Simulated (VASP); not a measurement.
Here is a VASP 6.6.1 calculation.

INCAR

```
PREC     = Accurate       # precision mode
ENCUT    = 520            # plane-wave cutoff, eV
EDIFF    = 1E-6           # SCF threshold, eV
ISMEAR   = 0              # smearing method
SIGMA    = 0.1            # smearing width, eV
LREAL    = Auto         
LASPH    = True           # aspherical terms in the spheres
NELM     = 100            # most SCF steps
ALGO     = Normal         # electronic algorithm
ISIF     = 2              # what is computed and relaxed
LWAVE    = False          # write WAVECAR
LCHARG   = False          # write CHGCAR
GGA      = PS             # functional
NBANDS   = 73             # bands
ISYM     = 0
```

Contents of KPOINTS:

```
Automatic mesh
0
Gamma
  2 2 2
  0.5 0.5 0.5
```

Contents of POSCAR:

```
ZrO2
1.0
    7.3350223234     -0.2859941546      0.7565612851
   -0.1947041461      5.3249538931      0.0475065989
    0.8267450742      0.0110193626      5.0733456346
Zr O
5 10
Direct
   -0.0224033667      0.4602803348      0.3971602464
    0.1999769310     -0.0188364396      0.4372218007
    0.5827726657      0.5197655275      0.2423973762
    0.3158700197      0.5327058497      0.8479070388
    0.6617943547      0.0162455859      0.6499234588
    0.1641294919      0.7421524574      1.1554918886
    0.5360539173      0.7670142715      0.9610623618
    0.7818722079      0.7177193724      0.3917421924
    0.7472219158      0.2494954001      0.3076888116
    0.4363795446      0.8110246314      0.5171743279
    1.1674587618      0.2595714250      0.1311032025
    0.0865121872      0.6479654492      0.6768025641
    0.5528675139      0.3082876850     -0.1029931703
   -0.0520183443      0.1242951430      0.6330466372
    0.3662584787      0.3048420350      0.5043979980
```

Potentials or basis: VASP PAW PBE potentials, release 64 (Zr_sv, O).

Command:

```console
$ cat potpaw_PBE.64/Zr_sv/POTCAR potpaw_PBE.64/O/POTCAR > POTCAR
$ mpirun -np 1 vasp_std > vasp.out
```

(1) Predict the band gap on the k mesh.

(2) Predict the largest force.

## Answers

(1) 3.59 eV, indirect (least direct gap 3.62 eV).

(2) 0.042 eV/Å.

Caveat: the k points lie up to 0.63 Å⁻¹ apart; the PAW data sets were made with another functional, which shifts forces and pressure a little.

The PBEsol single point behind this (15 atoms in its input) needed 89 s of wall time on one MPI rank of Intel Xeon Platinum 8559C (Emerald Rapids). The host was shared, so the time is rough.
